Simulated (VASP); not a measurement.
Input of a VASP 6.6.1 run:

Contents of INCAR:

```
  PREC = Accurate
  ENCUT = 500
  EDIFF = 1E-6
  ISMEAR = 0
  SIGMA = 0.05
  LREAL = F
  LASPH = T
  NELM = 200
  ALGO = Normal
  ISIF = 2
  LWAVE = F
  LCHARG = T
  GGA = PE
  LELF = T
  LVHAR = T
  NBANDS = 24
  GGA_COMPAT = F
  LMAXMIX = 6
```

File KPOINTS:

```
regular mesh
0
Gamma
  10 10 10
```

POSCAR

```
LaB6
1.0
    4.1549734142      0.0000000000      0.0000000000
    0.0000000000      4.1549734142      0.0000000000
    0.0000000000      0.0000000000      4.1549734142
La B
1 6
Direct
    0.0000000000      0.0000000000      0.0000000000
    0.1998455931      0.5000000000      0.5000000000
    0.8001544069      0.5000000000      0.5000000000
    0.5000000000      0.5000000000      0.1998455931
    0.5000000000      0.5000000000      0.8001544069
    0.5000000000      0.1998455931      0.5000000000
    0.5000000000      0.8001544069      0.5000000000
```

Potentials or basis: VASP PAW PBE potentials, release 64 (La, B).

Launch:

```console
$ cat potpaw_PBE.64/La/POTCAR potpaw_PBE.64/B/POTCAR > POTCAR
$ mpirun -np 1 vasp_std > vasp.out
```

Question: Estimate the band gap on the k mesh.

Answer: Zero (an odd number of electrons rules out a gap without spin polarisation).

Question: Estimate the largest force.

Answer: 0.024 eV/Å.

Question: Predict the pressure.

Answer: -0.1 GPa.

Forces in eV/Å, atoms in the order of the input:
```
La   0.000  0.000  0.000
B   -0.024  0.000  0.000
B    0.024  0.000  0.000
B    0.000  0.000 -0.024
B    0.000  0.000  0.024
B    0.000 -0.024  0.000
B    0.000  0.024  0.000
```

Caveat: spin-orbit coupling is left out, which moves the levels of the heavy elements; an odd number of electrons without spin polarisation forces a metal; a magnetic or distorted state may lie lower.

Run time: the PBE single point behind this (7 atoms in its input) took 92 s (wall time) on one MPI rank of Intel Xeon 8481C. The host was shared with other jobs.
